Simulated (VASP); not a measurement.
Write the native input for VASP 6.6.1 that does the following.

```
Task                   : relaxation of cell and atoms
Functional             : RPBE
Potentials or basis    : VASP PAW PBE potentials, release 64 (Fe)
Cutoff                 : 600 eV
k mesh                 : 10 × 10 × 10
Occupations            : fermi-dirac, width 0.02 eV
Spin                   : collinear spin, ferromagnetic start
Starting moments       : [3.5] μB
Dipole correction      : no
Further INCAR settings : ALGO = Normal; EDIFF = 1e-07; IBRION = 2; EDIFFG = -0.1; NSW = 100; ISIF = 3
```

The structure of Fe lies in POSCAR:

```
Fe
1.0
   -1.4430000000      1.4430000000      1.4430000000
    1.4430000000     -1.4430000000      1.4430000000
    1.4430000000      1.4430000000     -1.4430000000
Fe
1
Direct
    0.0000000000      0.0000000000      0.0000000000
```

The input as run:

INCAR

```
SYSTEM = Fe
  PREC = Accurate
  ENCUT = 600
  EDIFF = 1E-7
  ISMEAR = -1
  SIGMA = 0.02
  LREAL = .False.
  LASPH = .True.
  NELM = 200
  ALGO = Normal
  ISIF = 3
  LWAVE = .False.
  LCHARG = .False.
  ISPIN = 2
  MAGMOM = 3.5
  LORBIT = 11
  LMAXMIX = 4
  GGA = RP
  IBRION = 2
  NSW = 100
  EDIFFG = -0.1
  GGA_COMPAT = .False.
  NELMIN = 4
```

KPOINTS

```
Automatic mesh
0
Gamma
  10 10 10
  0 0 0
```

Potentials or basis: VASP PAW PBE potentials, release 64 (Fe).

Run with:

```bash
$ cat potpaw_PBE.64/Fe/POTCAR > POTCAR
$ mpirun -np 1 vasp_std > vasp.out
```

Results of the run:

The relaxed volume is 11.58 Å³/atom. The relaxed cell is a = 2.469 Å, b = 2.469 Å, c = 2.469 Å, α = 109.47°, β = 109.47°, γ = 109.47°, the space group after relaxing (to 0.1 Å) is Im-3m (No. 229) and the energy gained by relaxing is 7.9 meV/atom. The ionic steps are 3. The pressure after relaxing is 0.2 GPa and the net moment is 2.14 μB per cell. The site moments are Fe +2.15 μB and the valence electrons inside the program's atomic spheres are Fe 7.22.

Caveat: the PAW data sets were made with another functional, which shifts forces and pressure a little.

Wall time 38 s on 1 thread of Intel Xeon 8481C, on a shared host, peak memory 0.14 GiB.
